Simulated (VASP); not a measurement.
Sr:

```
CELL_PARAMETERS angstrom
0.00000 2.26879 2.26879
2.26879 0.00000 2.26879
2.26879 2.26879 0.00000
ATOMIC_POSITIONS crystal
Sr 0.00000 0.00000 0.00000
```

Base run:

| Quantity | Value |
| --- | --- |
| Program | VASP 6.6.1 |
| Functional | PBEsol |
| Potentials or basis | VASP PAW PBE potentials, release 64 (Sr_sv) |
| Cutoff | 500 eV |
| k mesh | 11 × 11 × 11 |
| Occupations | tetrahedron |
| Spin | no spin polarisation |

Its results: band gap on the k mesh zero (bands 5 and 6 overlap by 1.46 eV); pressure 30.9 GPa.

The run is repeated on the same cell with these changes: occupations from tetrahedron to fermi-dirac, width 0.05 eV. What comes out?

Band gap on the k mesh zero (bands 5 and 6 overlap by 1.46 eV); pressure 30.0 GPa.

Caveats: the cell stands under pressure; the PAW data sets were made with another functional, which shifts forces and pressure a little; tetrahedron occupations give inexact forces and stress in metals (at least some runs).

Time and hardware: of two timed runs behind this (PBEsol single point), the shorter took 21 s of wall time and the longer 23 s, on one MPI rank of Intel Xeon (Emerald Rapids) or Intel Xeon 8481C. Launch command: `mpirun -np 1 vasp_std > vasp.out`. The hosts were shared, so the times are rough.
